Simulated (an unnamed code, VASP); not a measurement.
## One calculation of GaAs, two programs

```
CELL_PARAMETERS angstrom
4.06206 0.00000 0.00000
0.00000 5.74461 0.00000
0.00000 0.00000 20.06210
ATOMIC_POSITIONS crystal
Ga 0.25000 0.08786 0.41757
Ga 0.75000 0.67198 0.50000
Ga 0.25000 0.08786 0.58243
As 0.75000 0.87035 0.38698
As 0.25000 0.41161 0.50000
As 0.75000 0.87035 0.61302
```

Alike in both runs: functional PBE; k mesh 8 × 5 × 1; occupations fermi-dirac, width 0.02 eV; no spin polarisation.

The unnamed code relaxed the structure, and its values are those at the end. VASP's run is a single point on that final structure, the one shown.

|  | VASP | unnamed code |
| --- | --- | --- |
| version | VASP 6.6.1 | unnamed code |
| potentials or method | VASP PAW PBE potentials, release 64 (Ga_d, As), cutoff 520 eV | all-electron LAPW, scalar-relativistic |

```csv
,VASP,unnamed code,unnamed code less VASP
rms of the force components (eV/Å),0.010,0.003,-0.0078
```

The unnamed code ran all-electron here, and VASP with PAW potentials.

Cost of the runs:

|  | unnamed code | VASP |
| --- | --- | --- |
| wall time | 5.4 min | not given |
| run on | 2 threads | 1 core |
| processor | Intel Xeon Platinum 8259CL (Skylake/Cascade Lake) | AMD EPYC 7R13 |
| launch command | `dft run input.yaml --threads 2 --pin off --max-ram 4096MiB --backend cpu --events-out ev --progress --plain --runs-dir out` | `mpirun -np 1 vasp_std > vasp.out` |

Each run was timed once on a shared host, so it is rough. The unnamed code's time covers its whole relaxation, of 2 steps. The unnamed code was a development build. These times show the scale of the cost.
